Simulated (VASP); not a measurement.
# SnO in VASP: single point with PBE+D3(BJ)

Aim: the single point of SnO with PBE+D3(BJ).

Program: VASP 6.6.1. These are calculated values, not measurements. Logs are shortened: lines on timing, memory, paths and dates and some standing lists are left out, and cuts for length are marked.

## 1. The cell of the first run

The cell holds a slab with vacuum, 4 atoms: a = 3.820 Å, b = 3.820 Å, c = 22.226 Å, α = 90.00°, β = 90.00°, γ = 90.00°.

## 2. Single point, PBE+D3(BJ)

INCAR reads:

```
SYSTEM = SnO
ALGO = Normal
DIPOL = 0.5 0.5 0.256
EDIFF = 1E-6
ENCUT = 1000
GGA = PE
GGA_COMPAT = .False.
IDIPOL = 3
ISIF = 2
ISMEAR = 0
IVDW = 12
LASPH = .True.
LCHARG = .False.
LDIPOL = .True.
LREAL = .False.
LWAVE = .False.
NBANDS = 28
NELM = 120
NELMDL = -8
PREC = Accurate
SIGMA = 0.05
```

KPOINTS reads:

```
k-points
0
Gamma
  7 7 1
  0 0 0
```

POSCAR reads:

```
SnO
1.0
    3.8201713480      0.0000000000      0.0000000000
    0.0000000000      3.8201713480      0.0000000000
    0.0000000000      0.0000000000     22.2260704682
Sn O
2 2
Direct
    0.5000000000      0.0000000000      0.2024649389
    0.0000000000      0.5000000000      0.3087831132
    0.0000000000      0.0000000000      0.2556240261
    0.5000000000      0.5000000000      0.2556240261
```

Potentials or basis: VASP PAW PBE potentials, release 64 (Sn_d, O_h).

Started as:

```bash
> cat potpaw_PBE.64/Sn_d/POTCAR potpaw_PBE.64/O_h/POTCAR > POTCAR
> mpirun -np 1 vasp_std > vasp.out
```

OUTCAR:

```text
SYSTEM = SnO
   EDIFF = 1E-6
   ENCUT = 1000
   GGA = PE
   ISIF = 2
   ISMEAR = 0
   IVDW = 12
   LASPH = .True.
   LREAL = .False.
   NELM = 120
   NELMDL = -8
   PREC = Accurate
 IVDW          = 12

 ion  position               nearest neighbor table
   1  0.500  0.000  0.202-   3 2.25   4 2.25   4 2.25   3 2.25   2 3.59   2 3.59   2 3.59   2 3.59

   2  0.000  0.500  0.309-   3 2.25   4 2.25   3 2.25   4 2.25   1 3.59   1 3.59   1 3.59   1 3.59

   3  0.000  0.000  0.256-   2 2.25   2 2.25   1 2.25   1 2.25
   4  0.500  0.500  0.256-   2 2.25   2 2.25   1 2.25   1 2.25

  LATTYP: Found a simple tetragonal cell.
 ALAT       =     3.8201713480
 C/A-ratio  =     5.8180820815

  Lattice vectors:

 A1 = (   3.8201713480,   0.0000000000,   0.0000000000)
 A2 = (   0.0000000000,   3.8201713480,   0.0000000000)
 A3 = (   0.0000000000,   0.0000000000,  22.2260704682)

Analysis of symmetry for initial positions (statically):
=====================================================================
 Subroutine PRICEL returns:
 Original cell was already a primitive cell.

 Routine SETGRP: Setting up the symmetry group for a
 simple tetragonal supercell.

 Subroutine GETGRP returns: Found 16 space group operations
 (whereof  4 operations were pure point group operations)
 out of a pool of 16 trial point group operations.

The static configuration has the point symmetry C_2v.
 The point group associated with its full space group is D_4h.

Analysis of symmetry for dynamics (positions and initial velocities):
=====================================================================
 Subroutine PRICEL returns:
 Original cell was already a primitive cell.

 Routine SETGRP: Setting up the symmetry group for a
 simple tetragonal supercell.

 Subroutine GETGRP returns: Found 16 space group operations
 (whereof  4 operations were pure point group operations)
 out of a pool of 16 trial point group operations.

The dynamic configuration has the point symmetry C_2v.
 The point group associated with its full space group is D_4h.

 Subroutine INISYM returns: Found 16 space group operations
 (whereof  4 operations are pure point group operations),
 and found     1 'primitive' translations

----------------------------------------------------------------------------------------

                                     Primitive cell

  volume of cell :     324.3608

  direct lattice vectors                    reciprocal lattice vectors
     3.820171348  0.000000000  0.000000000     0.261768363  0.000000000  0.000000000
     0.000000000  3.820171348  0.000000000     0.000000000  0.261768363  0.000000000
     0.000000000  0.000000000 22.226070468     0.000000000  0.000000000  0.044992209

  length of vectors
     3.820171348  3.820171348 22.226070468     0.261768363  0.261768363  0.044992209

  position of ions in fractional coordinates (direct lattice)
     0.500000000  0.000000000  0.202464939
     0.000000000  0.500000000  0.308783113
     0.000000000  0.000000000  0.255624026
     0.500000000  0.500000000  0.255624026

  ion indices of the primitive-cell ions
   primitive index   ion index
                 1           1
                 2           2
                 3           3
                 4           4

----------------------------------------------------------------------------------------

 KPOINTS: k-points

Automatic generation of k-mesh.
 Grid dimensions read from file:
 generate k-points for:    7    7    1

 Generating k-lattice:

  Cartesian coordinates                     Fractional coordinates (reciprocal lattice)
     0.037395480  0.000000000  0.000000000     0.142857143  0.000000000  0.000000000
     0.000000000  0.037395480  0.000000000     0.000000000  0.142857143  0.000000000
     0.000000000  0.000000000  0.044992209     0.000000000  0.000000000  1.000000000

  Length of vectors
     0.037395480  0.037395480  0.044992209

  Shift w.r.t. Gamma in fractional coordinates (k-lattice)
     0.000000000  0.000000000  0.000000000

 Subroutine IBZKPT returns following result:
 ===========================================

 Found     10 irreducible k-points:

 Following reciprocal coordinates:
            Coordinates               Weight
  0.000000  0.000000  0.000000      1.000000
  0.142857  0.000000  0.000000      4.000000
  0.285714  0.000000  0.000000      4.000000
  0.428571  0.000000  0.000000      4.000000
  0.142857  0.142857  0.000000      4.000000
  0.285714  0.142857  0.000000      8.000000
  0.428571  0.142857  0.000000      8.000000
  0.285714  0.285714  0.000000      4.000000
  0.428571  0.285714  0.000000      8.000000
  0.428571  0.428571  0.000000      4.000000
   k-points           NKPTS =     10   k-points in BZ     NKDIM =     10   number of bands    NBANDS=     28
   number of dos      NEDOS =    301   number of ions     NIONS =      4
   total plane-waves  NPLWV = 384000
   dimension x,y,z NGX =    40 NGY =   40 NGZ =  240
   dimension x,y,z NGXF=    80 NGYF=   80 NGZF=  480
   ions per type =               2   2
   NGX,Y,Z   is equivalent  to a cutoff of  17.41, 17.41, 17.95 a.u.
   NGXF,Y,Z  is equivalent  to a cutoff of  34.81, 34.81, 35.90 a.u.
 SYSTEM =  SnO
   PREC   = accura    normal or accurate (medium, high low for compatibility)
   ISTART =      0    job   : 0-new  1-cont  2-samecut
   ICHARG =      2    charge: 1-file 2-atom 10-const
   ISPIN  =      1    spin polarized calculation?
   LNONCOLLINEAR =      F non collinear calculations
   LSORBIT =      F    spin-orbit coupling
   LASPH  =      T    aspherical Exc in radial PAW
   ENCUT  = 1000.0 eV  73.50 Ry    8.57 a.u.   9.85  9.85 57.31*2*pi/ulx,y,z
   NELM   =    120;   NELMIN=  2; NELMDL= -8     # of ELM steps
   EDIFF  = 0.1E-05   stopping-criterion for ELM
   LREAL  =      F    real-space projection
   EDIFFG = 0.1E-04   stopping-criterion for IOM
   NSW    =      0    number of steps for IOM
   IBRION =     -1    ionic relax: 0-MD 1-quasi-New 2-CG
   NFREE  =      0    steps in history (QN), initial steepest desc. (CG)
   ISIF   =      2    stress and relaxation
   ISYM   =      2    0-nonsym 1-usesym 2-fastsym
   POTIM  = 0.5000    time-step for ionic-motion
   TEBEG  =    0.0;   TEEND  =   0.0 temperature during run
   PSTRESS=    0.0 pullay stress
   NELECT =      40.0000    total number of electrons
   NUPDOWN=      -1.0000    fix difference up-down
   EMIN   =  10.00;   EMAX   =-10.00  energy-range for DOS
   EFERMI =   0.00;   METHOD = LEGACY
   ISMEAR =     0;   SIGMA  =   0.05  broadening in eV -4-tet -1-fermi 0-gaus
   EFERMI_NEDOS =   21; number of points for ismear=-14 and -15
   IALGO  =     38    algorithm
   IMIX   =      4    mixing-type and parameters
     AMIX     =   0.40;   BMIX     =  1.00
     AMIX_MAG =   1.60;   BMIX_MAG =  1.00
  volume/ion in A,a.u.               =      81.09       547.22
  Fermi-wavevector in a.u.,A,eV,Ry     =   0.814864  1.539871  9.034324  0.664004
  Thomas-Fermi vector in A             =   1.924849
   LORBIT       =      0    0 simple, 1 ext, 2 COOP (PROOUT), +10 PAW based schemes
   GGA     = PE    functional components
   LHFCALC =     F    Hartree Fock is set to
   AEXX    =    0.0000 exact exchange contribution
   IVDW    =    12    specifies the selected vdW correction
   LEPSILON=     F    determine dielectric tensor
   LRPA    =     F    only Hartree local field effects (RPA)
 non-spin polarized calculation
 Gauss-broadening in eV      SIGMA  =   0.05
  energy-cutoff  :     1000.00
  volume of cell :      324.36
 maximum number of plane-waves:     23352
 NGX is ok and might be reduce to    40

 dipolmoment           0.000000      0.000000     -0.000001 electrons x Angstroem

 number of electron      39.9999994 magnetization

 dipolmoment           0.000000      0.000000      0.000002 electrons x Angstroem

 Free energy of the ion-electron system (eV)
  ---------------------------------------------------
  ext. energy  EPLUGINS =         0.00000000
  ---------------------------------------------------
  free energy    TOTEN  =       -22.59290800 eV

  energy without entropy =      -22.59290800  energy(sigma->0) =      -22.59290800

 E-fermi :  -2.6637     XC(G=0):  -2.8616

 val. band max:       -2.8904427098   @ k =   0.1429   0.1429   0.0000
 cond. band min:       0.1745791375   @ k =   0.4286   0.4286   0.0000
 fundamental gap:      3.0650218473
 Fermi energy:        -2.6637242789

 k-point     1 :       0.0000    0.0000    0.0000
  band No.  band energies     occupation
      1     -23.4683      2.00000
      2     -23.1077      2.00000
      3     -23.0696      2.00000
      4     -23.0696      2.00000
      5     -23.0543      2.00000
      6     -23.0243      2.00000
[... 20 lines left out ...]
     27       3.0746      0.00000
     28       3.7013      0.00000

 k-point     2 :       0.1429    0.0000    0.0000
  band No.  band energies     occupation
      1     -23.4594      2.00000
      2     -23.1083      2.00000
      3     -23.0715      2.00000
      4     -23.0687      2.00000
      5     -23.0587      2.00000
      6     -23.0540      2.00000
[... 20 lines left out ...]
     27       3.3362      0.00000
     28       3.4381      0.00000

 k-point     3 :       0.2857    0.0000    0.0000
  band No.  band energies     occupation
      1     -23.4343      2.00000
      2     -23.2046      2.00000
      3     -23.0758      2.00000
      4     -23.0684      2.00000
      5     -23.0652      2.00000
      6     -23.0647      2.00000
[... 182 lines left out ...]
      3     -23.0725      2.00000
      4     -23.0706      2.00000
      5     -23.0547      2.00000
      6     -23.0529      2.00000
[... 20 lines left out ...]
     27       5.0748      0.00000
     28       5.1176      0.00000

 k-point    10 :       0.4286    0.4286    0.0000
  band No.  band energies     occupation
      1     -23.4089      2.00000
      2     -23.3950      2.00000
      3     -23.0742      2.00000
      4     -23.0735      2.00000
      5     -23.0421      2.00000
      6     -23.0409      2.00000
[... 20 lines left out ...]
     27       4.4772      0.00000
     28       4.4996      0.00000

------------------------ aborting loop because EDIFF is reached ----------------------------------------

 vacuum level on the upper side and lower side of the slab       (xc-potential included)        -0.007        -0.007

 Edisp (eV)   -0.54896

 E8    (eV) :    -0.2481

  FORCE on cell =-STRESS in cart. coord.  units (eV):
  Direction    XX          YY          ZZ          XY          YZ          ZX
  --------------------------------------------------------------------------------------
  -------------------------------------------------------------------------------------
  Total       0.14101     0.14101     0.21617     0.00000     0.00000     0.00000
  in kB       0.69650     0.69650     1.06777     0.00000     0.00000     0.00000
  external pressure =        0.82 kB  Pullay stress =        0.00 kB

 VOLUME and BASIS-vectors are now :
 -----------------------------------------------------------------------------
  energy-cutoff  :     1000.00
  volume of cell :      324.36
      direct lattice vectors                 reciprocal lattice vectors
     3.820171348  0.000000000  0.000000000     0.261768363  0.000000000  0.000000000
     0.000000000  3.820171348  0.000000000     0.000000000  0.261768363  0.000000000
     0.000000000  0.000000000 22.226070468     0.000000000  0.000000000  0.044992209

 POSITION                                       TOTAL-FORCE (eV/Angst)
 -----------------------------------------------------------------------------------
      1.91009      0.00000      4.50000        -0.000000      0.000000     -0.089523
      0.00000      1.91009      6.86304        -0.000000     -0.000000      0.089523
      0.00000      0.00000      5.68152        -0.000000      0.000000      0.000000
      1.91009      1.91009      5.68152         0.000000     -0.000000      0.000000
 -----------------------------------------------------------------------------------
    total drift:                               -0.000000      0.000000     -0.000116

  FREE ENERGIE OF THE ION-ELECTRON SYSTEM (eV)
  ---------------------------------------------------
  free  energy   TOTEN  =       -23.1418648478 eV

  energy  without entropy=      -23.1418648478  energy(sigma->0) =      -23.14186485

 vacuum level on the upper side and lower side of the slab         2.506         2.506
```

It took 6.9 min on 1 thread of Intel Xeon Platinum 8259CL at 2.50GHz (Skylake/Cascade Lake), shared host; peak memory 0.86 GiB.

What came out:

```
Free energy                : -23.1419 eV
Largest force              : 0.090 eV/Å
Band gap on the k mesh     : 3.06 eV (least direct gap 3.14 eV)
Dispersion energy per atom : -0.137 eV
```

Forces in eV/Å, atoms in the order of the input:
```
Sn   0.000  0.000 -0.090
Sn   0.000  0.000  0.090
O    0.000  0.000  0.000
O    0.000  0.000  0.000
```

Caveat: spin-orbit coupling is left out, which moves the levels of the heavy elements.
